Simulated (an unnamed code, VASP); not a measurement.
## One calculation of Sb, two programs

```
Sb
1.0
     2.08608    1.20440    3.68784
    -2.08608    1.20440    3.68784
     0.00000   -2.40880    3.68784
Sb
2
Direct
  0.23364 0.23364 0.23364
  0.76636 0.76636 0.76636
```

Change from the starting cell: strain -0.030 along x and y, -0.015 along z, atoms carried along.

Alike in both runs: task single point; functional PBE; k mesh 12 × 12 × 12; occupations gaussian, width 0.15 eV; no spin polarisation.

|  | VASP | unnamed code |
| --- | --- | --- |
| version | VASP 6.6.1 | unnamed code |
| potentials or method | VASP PAW PBE potentials, release 64 (Sb) | scalar-relativistic, plane waves, PAW |
| plane-wave cutoff (eV) | 520 | 420 |
| valence electrons in the cell | 10 | 30 |

The unnamed code gave:

```
gap on the k mesh at the Fermi level (eV)                     : none
pressure (GPa)                                                : 9.0
traceless stress, the component that is largest in VASP (GPa) : -1.31
rms of the force components (eV/Å)                            : 0.390
```

Task: Which values does VASP return?

Result: gap on the k mesh at the Fermi level (eV): none; pressure (GPa): 9.1; traceless stress, the component that is largest in VASP (GPa): -1.37; rms of the force components (eV/Å): 0.428.

Atom by atom the forces differ by 0.038 eV/Å (rms over components). A gap of «none» marks a metal or a gap that the smearing closes. VASP's potentials hold 10 valence electrons a cell and the unnamed code's 30, so a difference there can come from the potentials and not from the codes.

Spin-orbit coupling is off throughout.

Run times:

- unnamed code: 9 s of wall time on 1 thread of an Arm Neoverse V2, started by `dft run input.yaml --threads 1 --pin off --max-ram 2560MiB --backend cpu --events-out ev --progress --plain --runs-dir out`.

Each time is that of a single run on a host shared with other jobs, which can slow it. A time includes anything else that the run computed. The unnamed code was a development build. These times show the scale of the cost.
